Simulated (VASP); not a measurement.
**Sr4Ti3BiO12: relaxation of the atoms with PBEsol**

Sr4Ti3BiO12:

```
Sr Bi Ti O
1.0
     7.78282    0.00000    0.00000
     0.00000    7.78282    0.00000
     0.00000    0.00000    7.78282
Sr Bi Ti O
8 2 6 24
Direct
  0.00000 0.00099 0.00295
  0.00007 0.00393 0.50276
  0.00261 0.50176 0.00568
  0.99890 0.50229 0.50135
  0.50123 0.00033 0.99977
  0.49882 0.99891 0.50187
  0.49399 0.50275 0.99964
  0.49906 0.50257 0.50102
  0.24876 0.24904 0.24550
  0.24977 0.25129 0.74419
  0.24934 0.75139 0.24673
  0.24350 0.75368 0.74734
  0.74692 0.24858 0.25103
  0.75186 0.25105 0.75020
  0.74836 0.75309 0.24962
  0.75291 0.75092 0.74537
  0.25716 0.24807 0.00225
  0.24822 0.24841 0.50063
  0.24932 0.75080 0.00063
  0.24760 0.74974 0.49717
  0.74834 0.24554 0.00282
  0.74989 0.25077 0.50181
  0.75030 0.74843 0.99620
  0.75085 0.75349 0.50010
  0.00072 0.24887 0.24711
  0.99860 0.24740 0.74813
  0.00246 0.74867 0.25143
  0.00492 0.74613 0.75225
  0.49849 0.24973 0.24884
  0.49943 0.24880 0.74816
  0.49400 0.75114 0.24934
  0.49968 0.74958 0.74740
  0.24976 0.00268 0.25020
  0.24917 0.99996 0.75407
  0.25225 0.49915 0.25240
  0.24576 0.49565 0.75013
  0.75095 0.99916 0.25154
  0.74534 0.00126 0.75127
  0.75666 0.49892 0.25091
  0.75225 0.50294 0.75446
```

```json
{
 "Program": "VASP 6.6.1",
 "Task": "relaxation of the atoms",
 "Functional": "PBEsol",
 "Potentials or basis": "VASP PAW PBE potentials, release 64 (Sr_sv, Bi_d, Ti_sv, O)",
 "Cutoff": "520 eV",
 "k mesh": "1 × 1 × 1, shifted",
 "Occupations": "fermi-dirac, width 0.05 eV",
 "Spin": "no spin polarisation",
 "Dipole correction": "no",
 "Further INCAR settings": "LREAL = Auto; ALGO = Normal; EDIFF = 1e-07; ISYM = -1; IBRION = 2; EDIFFG = -0.03; NSW = 100"
}
```

```json
{
  "Energy gained by relaxing": "140.4 meV/atom",
  "Ionic steps": "92",
  "Pressure after relaxing": "13.6 GPa",
  "Largest force after relaxing": "0.029 eV/Å",
  "Band gap on the k mesh": "1.04 eV"
}
```

Forces in eV/Å, atoms in the order of the input:
```
Sr   0.002  0.018  0.015
Sr  -0.007 -0.015 -0.009
Sr  -0.010  0.008  0.002
Sr  -0.018 -0.012  0.013
Sr   0.000  0.008 -0.008
Sr  -0.001 -0.002 -0.008
Sr   0.013  0.018  0.009
Sr  -0.016 -0.015 -0.017
Bi   0.006  0.005 -0.017
Bi  -0.003  0.004  0.002
Ti   0.013 -0.006 -0.005
Ti  -0.008  0.001  0.009
Ti   0.003 -0.009 -0.008
Ti   0.008 -0.010  0.001
Ti   0.007  0.007  0.001
Ti   0.006 -0.017  0.007
O    0.004 -0.018  0.013
O   -0.011  0.005  0.001
O    0.012  0.002 -0.011
O    0.005 -0.009  0.000
O   -0.012  0.013 -0.011
O   -0.004 -0.013  0.010
O   -0.008 -0.007  0.013
O   -0.005  0.018 -0.003
O    0.002 -0.007 -0.005
O    0.001  0.014  0.015
O    0.009 -0.004 -0.013
O   -0.008  0.016  0.000
O    0.003  0.022  0.010
O   -0.005 -0.005 -0.007
O    0.003 -0.003  0.006
O    0.007 -0.013 -0.004
O    0.012 -0.003 -0.026
O   -0.023 -0.007 -0.003
O    0.012 -0.006  0.017
O    0.003  0.012  0.006
O    0.007  0.011  0.005
O    0.019 -0.002 -0.003
O   -0.008  0.002  0.002
O   -0.006  0.000  0.000
```

Stress tensor (GPa, compression positive):
```
13.97  0.66 -0.44
 0.66 14.01 -0.63
-0.44 -0.63 12.88
```

Step by step:
```
step  energy change (eV)  largest force (eV/Å)  pressure (GPa)
   1              0.0000                4.9876           16.67
   4             -0.4320                8.1757           20.39
   7             -3.0732                1.0420           17.46
  10             -3.1976                0.3231           17.70
  13             -3.2133                0.6566           17.67
  16             -3.2623                0.8282           17.59
  19             -3.3212                0.7071           17.58
  22             -3.3600                0.6665           17.56
  25             -3.4497                0.6144           17.40
  28             -3.6454                0.6934           16.81
  31             -4.0349                1.4517           15.76
  34             -4.3514                0.9724           15.17
  37             -4.8187                0.5901           14.15
  40             -5.0880                0.8517           14.04
  43             -5.2679                0.4017           13.93
  46             -5.3592                0.5430           13.76
  49             -5.4716                0.3039           13.86
  52             -5.5091                0.4664           13.74
  55             -5.5523                0.2767           13.61
  58             -5.5642                0.2325           13.58
  61             -5.5808                0.0912           13.62
  64             -5.5876                0.2295           13.64
  67             -5.5970                0.0945           13.64
  70             -5.6006                0.1485           13.65
  73             -5.6048                0.0504           13.63
  76             -5.6067                0.0895           13.62
  79             -5.6098                0.0427           13.60
  82             -5.6113                0.0776           13.59
  85             -5.6130                0.0500           13.59
  88             -5.6151                0.0307           13.60
  91             -5.6164                0.0623           13.62
  92             -5.6169                0.0290           13.62
```

Final structure:
```xyz
40
Lattice="7.7828 0.0000 0.0000 0.0000 7.7828 0.0000 0.0000 0.0000 7.7828" Properties=species:S:1:pos:R:3 pbc="T T T"
Sr    7.6805    7.6809    7.7710
Sr    7.6085    7.6197    3.9043
Sr    7.6930    3.9603    7.7181
Sr    7.6999    4.0001    3.9396
Sr    3.9789    7.6938    0.0688
Sr    3.9735    7.7092    3.8422
Sr    4.0633    4.0604    7.7793
Sr    3.9818    4.0098    3.9040
Bi    1.9042    1.9844    1.9474
Bi    1.9808    1.9135    5.8387
Ti    1.9282    5.8120    1.8660
Ti    1.9434    5.8685    5.7642
Ti    5.8631    1.9639    2.0279
Ti    5.8053    1.9538    5.9129
Ti    5.8432    5.8330    1.9473
Ti    5.8148    5.8624    5.8392
O     2.3488    2.4272    0.0233
O     1.5088    1.5027    3.8708
O     1.9106    5.3914    0.0747
O     1.9860    6.2665    3.9517
O     5.4094    1.9066    7.7256
O     6.2866    1.9810    3.8178
O     5.8846    5.8817    0.0024
O     5.7928    5.7871    3.8919
O     7.6375    1.9575    1.3587
O     7.6517    1.9234    6.2090
O     7.7669    5.8295    2.0047
O     7.7589    5.8710    5.8116
O     4.0038    1.9179    2.3099
O     4.0629    1.9523    5.2492
O     3.9103    5.8240    1.9114
O     3.9075    5.8224    5.8944
O     1.9556    7.6695    1.5702
O     1.9890    7.6134    6.4257
O     1.9312    4.0351    2.5347
O     1.8946    4.0219    5.4561
O     5.8537    7.7602    1.9840
O     5.7948    7.7639    5.7785
O     5.8397    3.9050    1.8919
O     5.8479    3.9123    5.8706
```

Levels at points of the mesh, in eV from the valence-band top:
| k point | band 159 | band 160 | band 161 | band 162 | band 163 | band 164 | band 165 | band 166 | band 167 | band 168 |
| --- | --- | --- | --- | --- | --- | --- | --- | --- | --- | --- |
| (0.25, 0.25, 0.25) | -1.90 | -1.87 | -1.81 | -1.74 | 0.00 | 1.04 | 1.20 | 1.28 | 1.63 | 1.76 |

Wall time 2.4 h on 1 thread of Intel(R) Xeon(R) 6975P-C (Granite Rapids), on a shared host, peak memory 0.59 GiB.

Caveat: the PAW data sets were made with another functional, which shifts forces and pressure a little; spin-orbit coupling is left out, which moves the levels of the heavy elements.
